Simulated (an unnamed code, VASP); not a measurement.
# C in VASP and in the unnamed code

```
C
1.0
     0.00000    1.41918   -3.28297
    -2.45809    0.00000    0.00000
     2.86777   10.53795    1.25304
C
10
Cartesian
  0.9832 8.7989 0.9841
  -1.4749 1.7030 -2.2989
  -0.2458 3.8318 -2.2989
  -1.4749 4.5414 0.9841
  -0.2458 6.6701 0.9841
  -0.2458 2.4126 -2.2973
  -1.4749 3.1222 0.9857
  -0.2458 5.2510 0.9857
  -1.4749 7.3797 0.9857
  -0.2458 9.5085 0.9857
```

Alike in both runs: task single point; functional PBEsol; dispersion D3(BJ); k mesh 8 × 11 × 3; occupations gaussian, width 0.05 eV; no spin polarisation.

|  | VASP | unnamed code |
| --- | --- | --- |
| version | VASP 6.6.1 | unnamed code |
| potentials or method | VASP PAW PBE potentials, release 64 (C) | scalar-relativistic, plane waves, PAW |
| plane-wave cutoff (eV) | 520 | 520 |
| valence electrons in the cell | 40 | 40 |

|  | VASP | unnamed code | unnamed code less VASP |
| --- | --- | --- | --- |
| gap on the k mesh at the Fermi level (eV) | none | none | - |
| pressure (GPa) | -1.1 | -1.8 | -0.69 |
| traceless stress, the component that is largest in VASP (GPa) | 11.95 | 11.94 | -0.010 |
| rms of the force components (eV/Å) | 1.238 | 1.238 | 0.0000 |

VASP's potentials were made for PBE, not for PBEsol, and the unnamed code warns of the same on its side. Atom by atom the forces differ by 0.016 eV/Å (rms over components). A gap of «none» marks a metal or a gap that the smearing closes.

Time and hardware:

|  | VASP | unnamed code |
| --- | --- | --- |
| wall time | not given | 32 s |
| run on | 1 core | 2 threads |
| processor | Intel Xeon 6975P-C (Granite Rapids) | Arm Neoverse N1 |
| launch command | `mpirun -np 1 vasp_std > vasp.out` | `dft run input.yaml --threads 2 --pin off --max-ram 4096MiB --backend cpu --events-out ev --progress --plain --runs-dir out` |

Each run was timed once on a host shared with other jobs, which can slow it. A time includes anything else that the run computed. The unnamed code was a development build.
